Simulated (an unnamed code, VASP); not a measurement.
## One calculation of K, two programs

```
CELL_PARAMETERS angstrom
4.73858 0.00000 0.00000
-2.36929 4.10373 0.00000
0.00000 0.00000 7.82997
ATOMIC_POSITIONS crystal
K 0.33333 0.66667 0.25000
K 0.66667 0.33333 0.75000
```

Change from the starting cell: strain -0.0050 x Voigt [1, 1, 0, 0, 0, 0], atoms carried along.

Alike in both runs: task single point; functional PBEsol; k mesh 12 × 12 × 6; occupations gaussian, width 0.15 eV; no spin polarisation.

```csv
,VASP,unnamed code
version,VASP 6.6.1,unnamed code
potentials or method,"VASP PAW PBE potentials, release 64 (K_sv)","scalar-relativistic, plane waves, PAW"
plane-wave cutoff (eV),520,420
valence electrons in the cell,18,18
```

```tsv
	VASP	unnamed code	unnamed code less VASP
gap on the k mesh at the Fermi level (eV)	none	none	-
pressure (GPa)	-0.2	-0.2	+0.01
```

VASP's potentials were made for PBE, not for PBEsol. A gap of «none» marks a metal or a gap that the smearing closes.

Time and hardware:

- unnamed code: 8.1 s of wall time on 1 thread (processor not recorded), started by `dft run input.yaml --threads 1 --pin off --max-ram 1228MiB --backend cpu --events-out ev --progress --plain --runs-dir out`.

Each time is that of a single run on a shared host, so it is rough. A run may also have computed things that aren't shown. The unnamed code was a development build.
